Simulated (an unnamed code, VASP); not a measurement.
One calculation of V2O5, two programs

```
V O
1.0
    -2.48550    2.48550    4.40542
     2.48550   -2.48550    4.40542
     2.48550    2.48550   -4.40542
V O
2 5
Direct
  0.30053 0.30053 0.00000
  0.69947 0.69947 0.00000
  0.00000 0.00000 0.50000
  0.50000 0.00000 0.00000
  0.00000 0.50000 0.00000
  0.50000 0.50000 0.50000
  0.50000 0.50000 0.00000
```

Alike in both runs: functional PBE; k mesh 10 × 10 × 10; occupations gaussian, width 0.1 eV; no spin polarisation.

The unnamed code relaxed the structure, and its values are those at the end. VASP's run is a single point on that final structure, the one shown.

|  | VASP | unnamed code |
| --- | --- | --- |
| version | VASP 6.6.1 | unnamed code |
| potentials or method | VASP PAW PBE potentials, release 64 (V_sv, O), cutoff 520 eV | scalar-relativistic, plane waves, PAW |
| valence electrons in the cell | 56 | 56 |

```tsv
	VASP	unnamed code	unnamed code less VASP
gap on the k mesh at the Fermi level (eV)	none	none	-
pressure (GPa)	0.7	0.0	-0.69
rms of the force components (eV/Å)	0.010	0.001	-0.0095
```

A gap of «none» marks a metal or a gap that the smearing closes.

Cost of the runs:

|  | unnamed code | VASP |
| --- | --- | --- |
| wall time | 28 s | not given |
| run on | 1 thread | 1 core |
| processor | AMD EPYC 9R45 (Zen 5) | Intel Xeon Platinum 8488C (Sapphire Rapids) |
| launch command | `dft run input.yaml --threads 1 --pin off --max-ram 2560MiB --backend cpu --events-out ev --progress --plain --runs-dir out` | `mpirun -np 1 vasp_std > vasp.out` |

Each run was timed once on a shared host, so it is rough. The unnamed code's time covers its whole relaxation, of 5 steps. The unnamed code was a development build. These times show the scale of the cost.
